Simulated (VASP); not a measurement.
# Si4N (Cmm2) in VASP: single point with PBE

Aim: the single point of Si4N with PBE.

Program: VASP 6.6.1. These are calculated values, not measurements. Logs are shortened: lines on timing, memory, paths and dates and some standing lists are left out, and cuts for length are marked.

### Step 1. The cell of the first run

Symmetry: Cmm2, No. 35, orthorhombic system. The conventional cell has a = 6.859 Å, b = 10.635 Å, c = 4.966 Å, α = 90.00°, β = 90.00°, γ = 90.00°. Within 3.1 Å of Si (site symmetry m) lie 3 Si at 2.38 to 2.46 Å and 2 N at 3.00 Å. Within 2.6 Å of Si (site symmetry 1) lie 1 N at 1.77 Å and 3 Si at 2.38 to 2.56 Å. Si (site symmetry m) has 1 N at 1.83 Å and 2 Si at 2.41 Å within 2.5 Å. Within 2.4 Å of N (site symmetry m) lie 3 Si at 1.77 to 1.83 Å.

The cell was generated, and may not be a known phase.

### Step 2. Single point, PBE

INCAR reads:

```
PREC = Accurate
ENCUT = 600
EDIFF = 1E-6
ISMEAR = 0
SIGMA = 0.2
LREAL = False
LASPH = True
NELM = 120
ALGO = Normal
ISIF = 2
LWAVE = False
LCHARG = False
GGA = PE
NBANDS = 32
GGA_COMPAT = False
```

KPOINTS reads:

```
Automatic mesh
0
Gamma
  3 3 3
```

POSCAR reads:

```
Si4N
1.0
    3.4293610054     -5.3175039555      0.0000000000
    3.4293610054      5.3175039555      0.0000000000
    0.0000000000      0.0000000000      4.9656746601
Si N
8 2
Direct
    0.6794358943      0.6794358943      0.8016806502
    0.3205641057      0.3205641057      0.8016806502
    0.5850223293      0.8483890995      0.4176358080
    0.4149776707      0.1516109005      0.4176358080
    0.8483890995      0.5850223293      0.4176358080
    0.1516109005      0.4149776707      0.4176358080
    0.8269130591      0.1730869409      0.1453262428
    0.1730869409      0.8269130591      0.1453262428
    0.3402867034      0.6597132966      0.2335016310
    0.6597132966      0.3402867034      0.2335016310
```

Potentials or basis: VASP PAW PBE potentials, release 64 (Si, N).

Started as:

```sh
$ cat potpaw_PBE.64/Si/POTCAR potpaw_PBE.64/N/POTCAR > POTCAR
$ mpirun -np 1 vasp_std > vasp.out
```

OUTCAR:

```text
PREC = Accurate
   ENCUT = 600
   EDIFF = 1E-6
   ISMEAR = 0
   LREAL = False
   LASPH = True
   NELM = 120
   ISIF = 2
   GGA = PE

 ion  position               nearest neighbor table
   1  0.679  0.679  0.802-   3 2.38   5 2.38   2 2.46
   2  0.321  0.321  0.802-   4 2.38   6 2.38   1 2.46
   3  0.585  0.848  0.418-   9 1.77   1 2.38   7 2.41   4 2.56   5 2.80   8 2.89   6 2.97
   4  0.415  0.152  0.418-  10 1.77   2 2.38   8 2.41   3 2.56   6 2.80   7 2.89   5 2.97
   5  0.848  0.585  0.418-  10 1.77   1 2.38   8 2.41   6 2.56   3 2.80   7 2.89   4 2.97
   6  0.152  0.415  0.418-   9 1.77   2 2.38   7 2.41   5 2.56   4 2.80   8 2.89   3 2.97
   7  0.827  0.173  0.145-  10 1.83   6 2.41   3 2.41   4 2.89   5 2.89
   8  0.173  0.827  0.145-   9 1.83   5 2.41   4 2.41   6 2.89   3 2.89
   9  0.340  0.660  0.234-   3 1.77   6 1.77   8 1.83
  10  0.660  0.340  0.234-   4 1.77   5 1.77   7 1.83

  LATTYP: Found a base centered orthorhombic cell.
 ALAT       =     6.8587220108
 B/A-ratio  =     1.5505815652
 C/A-ratio  =     0.7239941570

  Lattice vectors:

 A1 = (   3.4293610054,  -5.3175039555,   0.0000000000)
 A2 = (   3.4293610054,   5.3175039555,   0.0000000000)
 A3 = (   0.0000000000,   0.0000000000,   4.9656746601)

Analysis of symmetry for initial positions (statically):
=====================================================================
 Subroutine PRICEL returns:
 Original cell was already a primitive cell.

 Routine SETGRP: Setting up the symmetry group for a
 base centered orthorhombic supercell.

 Subroutine GETGRP returns: Found  4 space group operations
 (whereof  4 operations were pure point group operations)
 out of a pool of  8 trial point group operations.

The static configuration has the point symmetry C_2v.

Analysis of symmetry for dynamics (positions and initial velocities):
=====================================================================
 Subroutine PRICEL returns:
 Original cell was already a primitive cell.

 Routine SETGRP: Setting up the symmetry group for a
 base centered orthorhombic supercell.

 Subroutine GETGRP returns: Found  4 space group operations
 (whereof  4 operations were pure point group operations)
 out of a pool of  8 trial point group operations.

The dynamic configuration has the point symmetry C_2v.

[... 102 lines left out ...]
   NFREE  =      0    steps in history (QN), initial steepest desc. (CG)
   ISIF   =      2    stress and relaxation
   ISYM   =      2    0-nonsym 1-usesym 2-fastsym
   POTIM  = 0.5000    time-step for ionic-motion
   TEBEG  =    0.0;   TEEND  =   0.0 temperature during run
   PSTRESS=    0.0 pullay stress
   NELECT =      42.0000    total number of electrons
   NUPDOWN=      -1.0000    fix difference up-down
   EMIN   =  10.00;   EMAX   =-10.00  energy-range for DOS
   EFERMI =   0.00;   METHOD = LEGACY
   ISMEAR =     0;   SIGMA  =   0.20  broadening in eV -4-tet -1-fermi 0-gaus
   EFERMI_NEDOS =   21; number of points for ismear=-14 and -15
   IALGO  =     38    algorithm
   IMIX   =      4    mixing-type and parameters
     AMIX     =   0.40;   BMIX     =  1.00
     AMIX_MAG =   1.60;   BMIX_MAG =  1.00
  volume/ion in A,a.u.               =      18.11       122.22
  Fermi-wavevector in a.u.,A,eV,Ry     =   1.005807  1.900700 13.764314  1.011649
  Thomas-Fermi vector in A             =   2.138510
   LORBIT       =      0    0 simple, 1 ext, 2 COOP (PROOUT), +10 PAW based schemes
   GGA     = PE    functional components
   LHFCALC =     F    Hartree Fock is set to
   AEXX    =    0.0000 exact exchange contribution
   IVDW    =     0    specifies the selected vdW correction
   LEPSILON=     F    determine dielectric tensor
   LRPA    =     F    only Hartree local field effects (RPA)
 non-spin polarized calculation
 Gauss-broadening in eV      SIGMA  =   0.20
  energy-cutoff  :      600.00
  volume of cell :      181.10
 maximum number of plane-waves:      6082
 NGX is ok and might be reduce to    50

 number of electron      41.9999999 magnetization

 Free energy of the ion-electron system (eV)
  ---------------------------------------------------
  ext. energy  EPLUGINS =         0.00000000
  ---------------------------------------------------
  free energy    TOTEN  =       -56.36938076 eV

  energy without entropy =      -56.24939361  energy(sigma->0) =      -56.30938718

 E-fermi :   5.5125     XC(G=0):  -9.4764

 val. band max:        5.4715331573   @ k =   0.0000   0.0000   0.3333
 cond. band min:       5.5130119055   @ k =   0.3333   0.3333   0.3333
 fundamental gap:      0.0414787482
 Fermi energy:         5.5125461770

 k-point     1 :       0.0000    0.0000    0.0000
  band No.  band energies     occupation
      1     -11.4531      2.00000
      2     -10.8447      2.00000
      3      -4.5601      2.00000
      4      -4.2033      2.00000
      5      -3.7015      2.00000
      6      -3.3842      2.00000
[... 269 lines left out ...]
     31      10.1270      0.00000
     32      10.3691      0.00000

------------------------ aborting loop because EDIFF is reached ----------------------------------------

  FORCE on cell =-STRESS in cart. coord.  units (eV):
  Direction    XX          YY          ZZ          XY          YZ          ZX
  --------------------------------------------------------------------------------------
  -------------------------------------------------------------------------------------
  Total       -0.2069871     -0.2195565     -0.5792834      0.0000000      0.0000000      0.0000000
  in kB       -1.8311527     -1.9423503     -5.1247461      0.0000000      0.0000000      0.0000000
  external PRESSURE =      -2.9660831 kB  Pullay stress =       0.0000000 kB

 VOLUME and BASIS-vectors are now :
 -----------------------------------------------------------------------------
  energy-cutoff  :      600.00
  volume of cell :      181.10
      direct lattice vectors                 reciprocal lattice vectors
     3.429361005 -5.317503956  0.000000000     0.145799757 -0.094029079  0.000000000
     3.429361005  5.317503956  0.000000000     0.145799757  0.094029079  0.000000000
     0.000000000  0.000000000  4.965674660     0.000000000  0.000000000  0.201382505

 POSITION                                       TOTAL-FORCE (eV/Angst)
 -----------------------------------------------------------------------------------
      4.66006      0.00000      3.98089         0.000839      0.000000     -0.074651
      2.19866      0.00000      3.98089        -0.000839      0.000000     -0.074651
      4.91569      1.40045      2.07384         0.001267     -0.045910     -0.011365
      1.94304     -1.40045      2.07384        -0.001267      0.045910     -0.011365
      4.91569     -1.40045      2.07384         0.001267      0.045910     -0.011365
      1.94304      1.40045      2.07384        -0.001267     -0.045910     -0.011365
      3.42936     -3.47672      0.72164         0.000000     -0.021800      0.027286
      3.42936      3.47672      0.72164         0.000000      0.021800      0.027286
      3.42936      1.69855      1.15949         0.000000     -0.019049      0.070095
      3.42936     -1.69855      1.15949         0.000000      0.019049      0.070095
 -----------------------------------------------------------------------------------
    total drift:                                0.000000     -0.000000      0.000589

  FREE ENERGIE OF THE ION-ELECTRON SYSTEM (eV)
  ---------------------------------------------------
  free  energy   TOTEN  =       -56.3693807552 eV

  energy  without entropy=      -56.2493936072  energy(sigma->0) =      -56.30938718
```

It took 80 s on 1 thread of Intel Xeon 8481C, shared host; peak memory 0.34 GiB.

What came out:

| Quantity | Value |
| --- | --- |
| Free energy | -56.3694 eV |
| Pressure | -0.3 GPa |
| Largest force | 0.075 eV/Å |
| Band gap on the k mesh | zero (bands 21 and 22 overlap by 0.58 eV) |

Forces on the atoms (eV/Å):
```
Si   0.001  0.000 -0.075
Si  -0.001  0.000 -0.075
Si   0.001 -0.046 -0.011
Si  -0.001  0.046 -0.011
Si   0.001  0.046 -0.011
Si  -0.001 -0.046 -0.011
Si   0.000 -0.022  0.027
Si   0.000  0.022  0.027
N    0.000 -0.019  0.070
N    0.000  0.019  0.070
```

Levels at points of the mesh, in eV from the Fermi level:
```
           k point  band 18  band 19  band 20  band 21  band 22  band 23  band 24  band 25
(0.00, 0.00, 0.00)    -1.92    -1.63    -1.22    -0.64    -0.58     0.08     1.12     1.76
```

Caveat: the k points lie up to 0.42 Å⁻¹ apart, too coarse for converged energies and pressures of a metal.

The gap in the log of VASP goes by the Fermi energy; the results here count the filled bands.